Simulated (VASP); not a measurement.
# Al36O (a cell with a defect) in VASP: single point with PBEsol

Aim: the single point of Al36O (a cell with a defect) with PBEsol.

Program: VASP 6.6.1. These are calculated values, not measurements. Logs are shortened: lines on timing, memory, paths and dates and some standing lists are left out, and cuts for length are marked.

### 1 The cell of the first run

The cell holds a defect, 37 atoms: a = 8.568 Å, b = 8.568 Å, c = 11.424 Å, α = 60.00°, β = 60.00°, γ = 60.00°.

### 2 Single point, PBEsol

INCAR reads:

```
SYSTEM = Al36O
ALGO = Normal
EDIFF = 1E-7
ENCUT = 520
GGA = PS
ISIF = 2
ISMEAR = 1
LASPH = .True.
LCHARG = .True.
LELF = .True.
LREAL = Auto
LVHAR = .True.
LWAVE = .False.
NBANDS = 81
NELM = 60
PREC = Accurate
SIGMA = 0.1
```

KPOINTS reads:

```
k-points
0
Gamma
  2 2 2
  0 0 0
```

POSCAR reads:

```
Al36O
1.0
    0.0000000000      6.0583944000      6.0583944000
    6.0583944000      0.0000000000      6.0583944000
    8.0778592000      8.0778592000      0.0000000000
Al O
36 1
Direct
    0.0030000500      0.0057074700     -0.0050918700
    0.0006140100      0.0039762500      0.2444027200
    0.0069720900     -0.0078359400      0.5009128600
    0.0021075000      0.0069240900      0.7476395700
    0.0051259300      0.3355414800     -0.0050347200
    0.0036982300      0.3331152900      0.2472201000
    0.0056593300      0.3364933800      0.4971298700
    0.0140578400      0.3409451400      0.7415431600
   -0.0016788200      0.6705493100      0.0016330400
   -0.0026083800      0.6693746200      0.2462954300
   -0.0127517300      0.6797672200      0.4892147700
   -0.0120684700      0.6806744100      0.7587163300
    0.3355857300     -0.0067181300      0.0033430700
    0.3368720100     -0.0075468200      0.2519758000
    0.3346673500     -0.0097401700      0.5001804900
    0.3397406200     -0.0187871200      0.7531728200
    0.3373419500      0.3315796700      0.0036564600
    0.3362943200      0.3304156600      0.2442398500
    0.3537150800      0.3117760200      0.4800104500
    0.3564853600      0.3136930800      0.7680215400
    0.3346818800      0.6641346100      0.0006721900
    0.3323249300      0.6625063600      0.2530845800
    0.3268788900      0.6537742800      0.5062136600
    0.3313243400      0.6622716900      0.7508056000
    0.6687305600      0.0016548800     -0.0018436500
    0.6662106900     -0.0009017600      0.2496672400
    0.6703554400     -0.0026553000      0.4986321400
    0.6705960200     -0.0026592500      0.7492508800
    0.6752881700      0.3310077200     -0.0041336600
    0.6744479000      0.3322519700      0.2445341500
    0.6865988600      0.3280953800      0.4945790200
    0.6776782100      0.3331110600      0.7476094400
    0.6637027700      0.6672815400      0.0035102300
    0.6621890100      0.6648459900      0.2529383900
    0.6609555900      0.6656500600      0.5002449400
    0.6757028100      0.6608131300      0.7469324900
    0.2630085500      0.4047736700      0.6242351100
```

Potentials or basis: VASP PAW PBE potentials, release 64 (Al, O).

Started as:

```
> cat potpaw_PBE.64/Al/POTCAR potpaw_PBE.64/O/POTCAR > POTCAR
> mpirun -np 1 vasp_std > vasp.out
```

OUTCAR:

```text
SYSTEM = Al36O
   EDIFF = 1E-7
   ENCUT = 520
   GGA = PS
   ISIF = 2
   ISMEAR = 1
   LASPH = .True.
   LREAL = Auto
   NELM = 60
   PREC = Accurate

 ion  position               nearest neighbor table
   1  0.003  0.006  0.995-  29 2.80   4 2.82  16 2.83   2 2.83   5 2.84  13 2.85   9 2.85  25 2.86
                            10 2.88   8 2.88  21 2.88  26 2.90
   2  0.001  0.004  0.244-  11 2.79  30 2.80  13 2.81   1 2.83   5 2.85   6 2.85  26 2.86  27 2.87
                            10 2.87  14 2.88  22 2.89   3 2.91
   3  0.007  0.992  0.501-  15 2.80  31 2.81  12 2.81  23 2.82  14 2.84  11 2.84  28 2.86   4 2.86
                            27 2.88   2 2.91   6 2.91   7 2.92
   4  0.002  0.007  0.748-  32 2.79  12 2.80  16 2.82   1 2.82  15 2.84   7 2.84  25 2.86   3 2.86
                            28 2.87   8 2.88  24 2.89   9 2.89
   5  0.005  0.336  0.995-  20 2.82  12 2.83   8 2.84   1 2.84  29 2.84  30 2.84   2 2.85   6 2.87
                             9 2.88  17 2.88  13 2.88  33 2.88
   6  0.004  0.333  0.247-  31 2.77  17 2.82  18 2.82  30 2.84   9 2.85  10 2.85   2 2.85   5 2.87
                             7 2.88  34 2.88  14 2.89   3 2.91
   7  0.006  0.336  0.497-  31 2.79  19 2.79  11 2.82  32 2.84   4 2.84   8 2.85  10 2.86  18 2.86
                             6 2.88  35 2.89  15 2.89   3 2.92
   8  0.014  0.341  0.742-  37 2.05  36 2.82   5 2.84   7 2.85   4 2.88  32 2.88   1 2.88  11 2.90
                            12 2.90  29 2.91  16 2.94  19 2.96  20 2.98
   9  0.998  0.671  0.002-  12 2.78  10 2.79  25 2.83   6 2.85  21 2.85   1 2.85  24 2.86  33 2.87
[... 40 lines left out ...]
                            26 2.87  33 2.88  21 2.89   8 2.91
  30  0.674  0.332  0.245-  19 2.73   2 2.80  33 2.81   6 2.84   5 2.84  29 2.84  34 2.85  26 2.86
                            22 2.88  27 2.89  31 2.89  18 2.91
  31  0.687  0.328  0.495-   6 2.77   7 2.79   3 2.81  35 2.82  34 2.83  28 2.87  32 2.87  27 2.88
                            30 2.89  23 2.94  20 2.98  19 3.01
  32  0.678  0.333  0.748-  20 2.73   4 2.79  36 2.80  29 2.82   7 2.84  35 2.84  25 2.85  31 2.87
                             8 2.88  24 2.90  28 2.90  17 2.92
  33  0.664  0.667  0.004-  12 2.79  13 2.80  30 2.81  34 2.83  22 2.85  21 2.85  25 2.86  28 2.87
                             9 2.87  29 2.88   5 2.88  36 2.91
  34  0.662  0.665  0.253-  14 2.80  35 2.82  31 2.83  33 2.83  22 2.84  30 2.85  10 2.85  26 2.86
                             9 2.88  23 2.88   6 2.88  25 2.90
  35  0.661  0.666  0.500-  15 2.79  11 2.80  31 2.82  34 2.82  32 2.84  24 2.84  26 2.86  36 2.86
                            27 2.87  23 2.88   7 2.89  10 2.89
  36  0.676  0.661  0.747-  32 2.80  16 2.81  11 2.81   8 2.82  29 2.83  12 2.84  27 2.86  35 2.86
                            28 2.87  33 2.91  21 2.91  24 2.92
  37  0.263  0.405  0.624-  20 1.83  19 1.83   8 2.05  23 2.05

  LATTYP: Found a base centered monoclinic cell.
 ALAT       =    14.8399749405
 B/A-ratio  =     0.5773502692
 C/A-ratio  =     0.7698003589
 COS(beta)  =    -0.5773502692

  Lattice vectors:

 A1 = (   0.0000000000,  -6.0583944000,  -6.0583944000)
 A2 = (  -6.0583944000,   0.0000000000,  -6.0583944000)
 A3 = (   8.0778592000,   8.0778592000,   0.0000000000)

Analysis of symmetry for initial positions (statically):
=====================================================================
 Subroutine PRICEL returns:
 Original cell was already a primitive cell.

 Routine SETGRP: Setting up the symmetry group for a
 base centered monoclinic supercell.

 Subroutine GETGRP returns: Found  1 space group operations
 (whereof  1 operations were pure point group operations)
 out of a pool of  4 trial point group operations.

The static configuration has the point symmetry C_1 .

Analysis of symmetry for dynamics (positions and initial velocities):
=====================================================================
 Subroutine PRICEL returns:
 Original cell was already a primitive cell.

 Routine SETGRP: Setting up the symmetry group for a
 base centered monoclinic supercell.

 Subroutine GETGRP returns: Found  1 space group operations
 (whereof  1 operations were pure point group operations)
 out of a pool of  4 trial point group operations.

The dynamic configuration has the point symmetry C_1 .

 Subroutine INISYM returns: Found  1 space group operations
 (whereof  1 operations are pure point group operations),
 and found     1 'primitive' translations

----------------------------------------------------------------------------------------

                                     Primitive cell

[... 96 lines left out ...]

 Generating k-lattice:

  Cartesian coordinates                     Fractional coordinates (reciprocal lattice)
    -0.041265059  0.041265059  0.041265059     0.500000000  0.000000000  0.000000000
     0.041265059 -0.041265059  0.041265059     0.000000000  0.500000000  0.000000000
     0.030948794  0.030948794 -0.030948794     0.000000000  0.000000000  0.500000000

  Length of vectors
     0.071473178  0.071473178  0.053604884

  Shift w.r.t. Gamma in fractional coordinates (k-lattice)
     0.000000000  0.000000000  0.000000000

 Subroutine IBZKPT returns following result:
 ===========================================

 Found      8 irreducible k-points:

 Following reciprocal coordinates:
            Coordinates               Weight
  0.000000  0.000000  0.000000      1.000000
  0.500000  0.000000  0.000000      1.000000
  0.000000  0.500000  0.000000      1.000000
  0.500000  0.500000  0.000000      1.000000
  0.000000  0.000000  0.500000      1.000000
  0.500000  0.000000  0.500000      1.000000
  0.000000  0.500000  0.500000      1.000000
  0.500000  0.500000  0.500000      1.000000
   k-points           NKPTS =      8   k-points in BZ     NKDIM =      8   number of bands    NBANDS=     81
   number of dos      NEDOS =    301   number of ions     NIONS =     37
   total plane-waves  NPLWV = 368640
   dimension x,y,z NGX =    64 NGY =   64 NGZ =   90
   dimension x,y,z NGXF=   128 NGYF=  128 NGZF=  180
   ions per type =              36   1
   NGX,Y,Z   is equivalent  to a cutoff of  12.42, 12.42, 13.10 a.u.
   NGXF,Y,Z  is equivalent  to a cutoff of  24.84, 24.84, 26.19 a.u.
 SYSTEM =  Al36O
   PREC   = accura    normal or accurate (medium, high low for compatibility)
   ISTART =      0    job   : 0-new  1-cont  2-samecut
   ICHARG =      2    charge: 1-file 2-atom 10-const
   ISPIN  =      1    spin polarized calculation?
   LNONCOLLINEAR =      F non collinear calculations
   LSORBIT =      F    spin-orbit coupling
   LASPH  =      T    aspherical Exc in radial PAW
   ENCUT  =  520.0 eV  38.22 Ry    6.18 a.u.  15.93 15.93 21.24*2*pi/ulx,y,z
   NELM   =     60;   NELMIN=  2; NELMDL= -5     # of ELM steps
   EDIFF  = 0.1E-06   stopping-criterion for ELM
   LREAL  =      T    real-space projection
   EDIFFG = 0.1E-05   stopping-criterion for IOM
   NSW    =      0    number of steps for IOM
   IBRION =     -1    ionic relax: 0-MD 1-quasi-New 2-CG
   NFREE  =      0    steps in history (QN), initial steepest desc. (CG)
   ISIF   =      2    stress and relaxation
   ISYM   =      2    0-nonsym 1-usesym 2-fastsym
   POTIM  = 0.5000    time-step for ionic-motion
   TEBEG  =    0.0;   TEEND  =   0.0 temperature during run
   PSTRESS=    0.0 pullay stress
   NELECT =     114.0000    total number of electrons
   NUPDOWN=      -1.0000    fix difference up-down
   EMIN   =  10.00;   EMAX   =-10.00  energy-range for DOS
   EFERMI =   0.00;   METHOD = LEGACY
   ISMEAR =     1;   SIGMA  =   0.10  broadening in eV -4-tet -1-fermi 0-gaus
   EFERMI_NEDOS =   21; number of points for ismear=-14 and -15
   IALGO  =     38    algorithm
   IMIX   =      4    mixing-type and parameters
     AMIX     =   0.40;   BMIX     =  1.00
     AMIX_MAG =   1.60;   BMIX_MAG =  1.00
  volume/ion in A,a.u.               =      16.03       108.15
  Fermi-wavevector in a.u.,A,eV,Ry     =   0.944850  1.785507 12.146474  0.892741
  Thomas-Fermi vector in A             =   2.072694
   LORBIT       =      0    0 simple, 1 ext, 2 COOP (PROOUT), +10 PAW based schemes
   GGA     = PS    functional components
   LHFCALC =     F    Hartree Fock is set to
   AEXX    =    0.0000 exact exchange contribution
   IVDW    =     0    specifies the selected vdW correction
   LEPSILON=     F    determine dielectric tensor
   LRPA    =     F    only Hartree local field effects (RPA)
 non-spin polarized calculation
 Methfessel and Paxton  Order N= 1 SIGMA  =   0.10
  energy-cutoff  :      520.00
  volume of cell :      592.98
 maximum number of plane-waves:     15989
 NGX is ok and might be reduce to    64

 number of electron     113.9999999 magnetization

 Free energy of the ion-electron system (eV)
  ---------------------------------------------------
  ext. energy  EPLUGINS =         0.00000000
  ---------------------------------------------------
  free energy    TOTEN  =      -156.62207762 eV

  energy without entropy =     -156.61828538  energy(sigma->0) =     -156.62081354

 E-fermi :   8.1687     XC(G=0): -10.3242

 val. band max:        8.1341934232   @ k =   0.0000   0.5000   0.0000
 cond. band min:       8.1975058409   @ k =   0.0000   0.0000   0.5000
 fundamental gap:      0.0633124177
 Fermi energy:         8.1686840676

 k-point     1 :       0.0000    0.0000    0.0000
  band No.  band energies     occupation
      1     -12.8520      2.00000
      2      -2.9972      2.00000
      3      -1.6300      2.00000
      4      -1.2814      2.00000
      5      -0.9485      2.00000
      6      -0.5468      2.00000
[... 565 lines left out ...]
     68       9.7681     -0.00000
     69       9.9892     -0.00000
 [bands above 69 left out]

------------------------ aborting loop because EDIFF is reached ----------------------------------------

  FORCE on cell =-STRESS in cart. coord.  units (eV):
  Direction    XX          YY          ZZ          XY          YZ          ZX
  --------------------------------------------------------------------------------------
  -------------------------------------------------------------------------------------
  Total        1.2176072      1.2204279     -1.8110924      4.6943084     -0.2281070     -0.2218951
  in kB        3.2898525      3.2974739     -4.8933900     12.6835506     -0.6163221     -0.5995384
  external PRESSURE =       0.5646455 kB  Pullay stress =       0.0000000 kB

 VOLUME and BASIS-vectors are now :
 -----------------------------------------------------------------------------
  energy-cutoff  :      520.00
  volume of cell :      592.98
      direct lattice vectors                 reciprocal lattice vectors
     0.000000000  6.058394400  6.058394400    -0.082530117  0.082530117  0.082530117
     6.058394400  0.000000000  6.058394400     0.082530117 -0.082530117  0.082530117
     8.077859200  8.077859200  0.000000000     0.061897588  0.061897588 -0.061897588

 POSITION                                       TOTAL-FORCE (eV/Angst)
 -----------------------------------------------------------------------------------
      8.07131      8.05490      0.05275        -0.003002      0.001390     -0.001453
      1.99834      1.97797      0.02781        -0.003672     -0.002748     -0.006125
     10.05722      4.08854      6.05316         0.009687     -0.000657     -0.005436
      6.08128      6.05210      0.05472         0.001109      0.001204     -0.003231
     10.07003      8.06824      2.06390        -0.000569     -0.002301     -0.002481
      4.01515      2.01941      2.04055         0.005484     -0.005623      0.000093
[... 29 lines left out ...]
     10.03708     10.12729      8.09714         0.000659     -0.008466      0.002697
      7.49476      6.63589      4.04569        -0.042955      0.011974      0.000226
 -----------------------------------------------------------------------------------
    total drift:                                0.013989     -0.000647     -0.027438

  FREE ENERGIE OF THE ION-ELECTRON SYSTEM (eV)
  ---------------------------------------------------
  free  energy   TOTEN  =      -156.6220776166 eV

  energy  without entropy=     -156.6182853770  energy(sigma->0) =     -156.62081354
```

Wall time 21 min (1 thread of Oxide Virtual Turin-like, shared host); peak memory 0.78 GiB.

Results:

- Free energy: -156.6221 eV
- Pressure: 0.1 GPa
- Largest force: 0.128 eV/Å
- Band gap on the k mesh: zero (bands 57 and 58 overlap by 0.80 eV)

Forces in eV/Å, atoms in the order of the input:
```
Al  -0.003  0.001 -0.001
Al  -0.004 -0.003 -0.006
Al   0.010 -0.001 -0.005
Al   0.001  0.001 -0.003
Al  -0.001 -0.002 -0.002
Al   0.005 -0.006  0.000
Al   0.006 -0.007 -0.007
Al  -0.028  0.043  0.056
Al   0.003 -0.001  0.002
Al   0.004 -0.005 -0.001
Al   0.003  0.014 -0.004
Al  -0.020  0.007  0.004
Al  -0.006 -0.006  0.000
Al   0.001  0.001  0.006
Al   0.006  0.012  0.006
Al   0.017 -0.017  0.031
Al   0.002  0.003  0.000
Al  -0.004  0.001  0.001
Al   0.111  0.064  0.007
Al  -0.050 -0.103 -0.005
Al   0.006 -0.005 -0.001
Al  -0.005 -0.005  0.005
Al  -0.031  0.039 -0.055
Al  -0.003 -0.010  0.003
Al  -0.003  0.004  0.001
Al  -0.003  0.004 -0.002
Al   0.005 -0.006 -0.002
Al   0.001 -0.009  0.002
Al  -0.001  0.000 -0.003
Al   0.005  0.010 -0.003
Al   0.017 -0.016 -0.028
Al  -0.005 -0.007 -0.006
Al   0.004  0.004  0.007
Al  -0.001  0.003  0.001
Al   0.003 -0.005  0.002
Al   0.001 -0.008  0.003
O   -0.043  0.012  0.000
```

Levels at points of the mesh, in eV from the Fermi level:
```
           k point  band 53  band 54  band 55  band 56  band 57  band 58  band 59  band 60
(0.00, 0.00, 0.00)    -0.88    -0.86    -0.65    -0.43    -0.29     0.26     0.28     0.36
(0.50, 0.00, 0.00)    -0.79    -0.64    -0.54    -0.33    -0.09    -0.03     0.49     0.61
(0.00, 0.50, 0.00)    -0.79    -0.64    -0.54    -0.33    -0.09    -0.03     0.49     0.61
(0.50, 0.50, 0.00)    -0.87    -0.67    -0.37    -0.26     0.17     0.18     0.44     0.49
(0.00, 0.00, 0.50)    -1.00    -0.84    -0.77    -0.70    -0.64    -0.50    -0.29    -0.23
(0.50, 0.00, 0.50)    -1.02    -0.94    -0.33    -0.21     0.30     0.44     0.55     0.65
(0.00, 0.50, 0.50)    -1.02    -0.94    -0.33    -0.21     0.30     0.44     0.55     0.65
(0.50, 0.50, 0.50)    -0.71    -0.50    -0.37     0.08     0.27     0.53     0.58     0.71
```

Caveat: the k points lie up to 0.45 Å⁻¹ apart, too coarse for converged energies and pressures of a metal; the PAW data sets were made with another functional, which shifts forces and pressure a little.

The gap in the log of VASP goes by the Fermi energy; the results here count the filled bands.